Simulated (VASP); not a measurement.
# CaZrN2 (R-3m) in VASP: single point with LDA

Aim: the single point of CaZrN2 with LDA.

Program: VASP 6.6.1. These are calculated values, not measurements. Logs are shortened: lines on timing, memory, paths and dates and some standing lists are left out, and cuts for length are marked.

## Step 1: The cell of the first run

Symmetry: R-3m, No. 166, trigonal system. The conventional cell has a = 3.314 Å, b = 3.314 Å, c = 16.820 Å, α = 90.00°, β = 90.00°, γ = 120.00°. Ca (site symmetry -3m) has 6 N at 2.50 Å and 6 Ca at 3.31 Å and 6 Zr at 3.39 Å within 3.4 Å. Zr (site symmetry -3m) has 6 N at 2.26 Å within 3.0 Å. Within 3.1 Å of N (site symmetry 3m) lie 3 Zr at 2.26 Å and 3 Ca at 2.50 Å and 3 N at 3.07 Å.

## Step 2: Single point, LDA

File INCAR:

```
ALGO = Normal
EDIFF = 1E-6
ENCUT = 600
GGA = CA
GGA_COMPAT = False
ISIF = 2
ISMEAR = -1
LASPH = True
LCHARG = True
LELF = True
LREAL = False
LVHAR = True
LWAVE = False
NBANDS = 24
NELM = 120
PREC = Accurate
SIGMA = 0.01
```

File KPOINTS:

```
k-points
0
Gamma
  4 4 4
```

File POSCAR:

```
CaZrN2
1.0
    5.9242110000      0.0000000000      0.0000000000
    4.9971848454      3.1818893120      0.0000000000
    4.9971848454      1.4559026405      2.8292697106
Ca Zr N
1 1 2
Direct
    0.0000000000      0.0000000000      0.0000000000
    0.5000000000      0.5000000000      0.5000000000
    0.2381220000      0.2381220000      0.2381220000
    0.7618780000      0.7618780000      0.7618780000
```

Potentials or basis: VASP PAW LDA potentials, release 64 (Ca_sv, Zr_sv, N).

The run is started by

```console
$ cat potpaw_LDA.64/Ca_sv/POTCAR potpaw_LDA.64/Zr_sv/POTCAR potpaw_LDA.64/N/POTCAR > POTCAR
$ mpirun -np 1 vasp_std > vasp.out
```

OUTCAR:

```text
EDIFF = 1E-6
   ENCUT = 600
   GGA = CA
   ISIF = 2
   ISMEAR = -1
   LASPH = True
   LREAL = False
   NELM = 120
   PREC = Accurate

 ion  position               nearest neighbor table
   1  0.000  0.000  0.000-   2 3.39   2 3.39   2 3.39   2 3.39   2 3.39   2 3.39
   2  0.500  0.500  0.500-   3 2.26   4 2.26   4 2.26   3 2.26   3 2.26   4 2.26   1 3.39   1 3.39
                             1 3.39   1 3.39   1 3.39   1 3.39
   3  0.238  0.238  0.238-   2 2.26   2 2.26   2 2.26
   4  0.762  0.762  0.762-   2 2.26   2 2.26   2 2.26

  LATTYP: Found a trigonal (rhomboedric) cell.
 ALAT       =     5.9242110000
 COS(alpha) =     0.8435190518

  Lattice vectors:

 A1 = (   5.9242110000,   0.0000000000,   0.0000000000)
 A2 = (   4.9971848454,   3.1818893120,   0.0000000000)
 A3 = (   4.9971848454,   1.4559026405,   2.8292697106)

Analysis of symmetry for initial positions (statically):
=====================================================================
 Subroutine PRICEL returns:
 Original cell was already a primitive cell.

 Routine SETGRP: Setting up the symmetry group for a
 trigonal (rhombohedral) supercell.

 Subroutine GETGRP returns: Found 12 space group operations
 (whereof 12 operations were pure point group operations)
 out of a pool of 12 trial point group operations.

The static configuration has the point symmetry D_3d.

Analysis of symmetry for dynamics (positions and initial velocities):
=====================================================================
 Subroutine PRICEL returns:
 Original cell was already a primitive cell.

 Routine SETGRP: Setting up the symmetry group for a
 trigonal (rhombohedral) supercell.

 Subroutine GETGRP returns: Found 12 space group operations
 (whereof 12 operations were pure point group operations)
 out of a pool of 12 trial point group operations.

The dynamic configuration has the point symmetry D_3d.

 Subroutine INISYM returns: Found 12 space group operations
 (whereof 12 operations are pure point group operations),
 and found     1 'primitive' translations

----------------------------------------------------------------------------------------

                                     Primitive cell

  volume of cell :      53.3323
[... 75 lines left out ...]
   ISPIN  =      1    spin polarized calculation?
   LNONCOLLINEAR =      F non collinear calculations
   LSORBIT =      F    spin-orbit coupling
   LASPH  =      T    aspherical Exc in radial PAW
   ENCUT  =  600.0 eV  44.10 Ry    6.64 a.u.  11.83 11.83 11.83*2*pi/ulx,y,z
   NELM   =    120;   NELMIN=  2; NELMDL= -5     # of ELM steps
   EDIFF  = 0.1E-05   stopping-criterion for ELM
   LREAL  =      F    real-space projection
   EDIFFG = 0.1E-04   stopping-criterion for IOM
   NSW    =      0    number of steps for IOM
   IBRION =     -1    ionic relax: 0-MD 1-quasi-New 2-CG
   NFREE  =      0    steps in history (QN), initial steepest desc. (CG)
   ISIF   =      2    stress and relaxation
   ISYM   =      2    0-nonsym 1-usesym 2-fastsym
   POTIM  = 0.5000    time-step for ionic-motion
   TEBEG  =    0.0;   TEEND  =   0.0 temperature during run
   PSTRESS=    0.0 pullay stress
   NELECT =      32.0000    total number of electrons
   NUPDOWN=      -1.0000    fix difference up-down
   EMIN   =  10.00;   EMAX   =-10.00  energy-range for DOS
   EFERMI =   0.00;   METHOD = LEGACY
   ISMEAR =    -1;   SIGMA  =   0.01  broadening in eV -4-tet -1-fermi 0-gaus
   EFERMI_NEDOS =   21; number of points for ismear=-14 and -15
   IALGO  =     38    algorithm
   IMIX   =      4    mixing-type and parameters
     AMIX     =   0.40;   BMIX     =  1.00
     AMIX_MAG =   1.60;   BMIX_MAG =  1.00
  volume/ion in A,a.u.               =      13.33        89.98
  Fermi-wavevector in a.u.,A,eV,Ry     =   1.380792  2.609318 25.940675  1.906586
  Thomas-Fermi vector in A             =   2.505636
   LORBIT       =      0    0 simple, 1 ext, 2 COOP (PROOUT), +10 PAW based schemes
   GGA     = CA    functional components
   LHFCALC =     F    Hartree Fock is set to
   AEXX    =    0.0000 exact exchange contribution
   IVDW    =     0    specifies the selected vdW correction
   LEPSILON=     F    determine dielectric tensor
   LRPA    =     F    only Hartree local field effects (RPA)
 non-spin polarized calculation
  energy-cutoff  :      600.00
  volume of cell :       53.33
 maximum number of plane-waves:      1822
   NGX = 23   NGY = 23   NGZ = 23

 number of electron      32.0000001 magnetization

 Free energy of the ion-electron system (eV)
  ---------------------------------------------------
  ext. energy  EPLUGINS =         0.00000000
  ---------------------------------------------------
  free energy    TOTEN  =       -36.54921711 eV

  energy without entropy =      -36.54921711  energy(sigma->0) =      -36.54921711

 E-fermi :   6.5166     XC(G=0): -11.7390

 val. band max:        6.3533360486   @ k =   0.0000   0.0000   0.0000
 cond. band min:       6.6839583595   @ k =   0.5000   0.5000   0.0000
 fundamental gap:      0.3306223109
 Fermi energy:         6.5165803179

 k-point     1 :       0.0000    0.0000    0.0000
  band No.  band energies     occupation
      1     -41.5079      2.00000
      2     -32.0525      2.00000
      3     -19.9006      2.00000
      4     -19.4068      2.00000
      5     -19.4068      2.00000
      6     -13.5234      2.00000
[... 340 lines left out ...]
     23      13.0206      0.00000
     24      13.6630      0.00000

------------------------ aborting loop because EDIFF is reached ----------------------------------------

  FORCE on cell =-STRESS in cart. coord.  units (eV):
  Direction    XX          YY          ZZ          XY          YZ          ZX
  --------------------------------------------------------------------------------------
  -------------------------------------------------------------------------------------
  Total       -2.7318085     -2.5438310     -2.5328840     -0.0598461     -0.0106367     -0.0365089
  in kB      -82.0674411    -76.4203278    -76.0914654     -1.7978612     -0.3195407     -1.0967793
  external PRESSURE =     -78.1930781 kB  Pullay stress =       0.0000000 kB

 VOLUME and BASIS-vectors are now :
 -----------------------------------------------------------------------------
  energy-cutoff  :      600.00
  volume of cell :       53.33
      direct lattice vectors                 reciprocal lattice vectors
     5.924211000  0.000000000  0.000000000     0.168798849 -0.265100061 -0.161723420
     4.997184845  3.181889312  0.000000000     0.000000000  0.314278689 -0.161723420
     4.997184845  1.455902640  2.829269711     0.000000000  0.000000000  0.353448099

 POSITION                                       TOTAL-FORCE (eV/Angst)
 -----------------------------------------------------------------------------------
      0.00000      0.00000      0.00000        -0.000000      0.000000      0.000000
      7.95929      2.31890      1.41463         0.000000      0.000000      0.000000
      3.79056      1.10436      0.67371        -0.124186     -0.036181     -0.022072
     12.12802      3.53343      2.15556         0.124186      0.036181      0.022072
 -----------------------------------------------------------------------------------
    total drift:                               -0.000000     -0.000000     -0.000000

  FREE ENERGIE OF THE ION-ELECTRON SYSTEM (eV)
  ---------------------------------------------------
  free  energy   TOTEN  =       -36.5492171119 eV

  energy  without entropy=      -36.5492171101  energy(sigma->0) =      -36.54921711
```

Wall time 86 s (1 thread of Intel Xeon 8481C, shared host); peak memory 0.27 GiB.

What came out:

```yaml
Free_energy: -36.5492 eV
Pressure: -7.8 GPa
Largest_force: 0.131 eV/Å
Band_gap_on_the_k_mesh: 0.33 eV (least direct gap 0.96 eV)
```

Forces in eV/Å, atoms in the order of the input:
```
Ca   0.000  0.000  0.000
Zr   0.000  0.000  0.000
N   -0.124 -0.036 -0.022
N    0.124  0.036  0.022
```

Levels at points of the mesh, in eV from the valence-band top:
```
           k point  band 13  band 14  band 15  band 16  band 17  band 18  band 19  band 20
(0.00, 0.00, 0.00)    -2.95    -0.27     0.00     0.00     2.50     2.50     2.81     4.44
(0.50, 0.00, 0.00)    -2.39    -2.39    -1.73    -1.09     2.05     3.14     4.84     4.97
(0.50, 0.50, 0.00)    -2.63    -2.15    -0.67    -0.63     0.33     4.84     4.87     5.50
(0.50, 0.50, 0.50)    -2.74    -2.20    -0.58    -0.58     2.82     2.82     3.51     3.79
```

Caveat: the k points lie up to 0.56 Å⁻¹ apart; semilocal functionals underestimate gaps, and a narrow one can read as zero. A k mesh can miss the band edges.
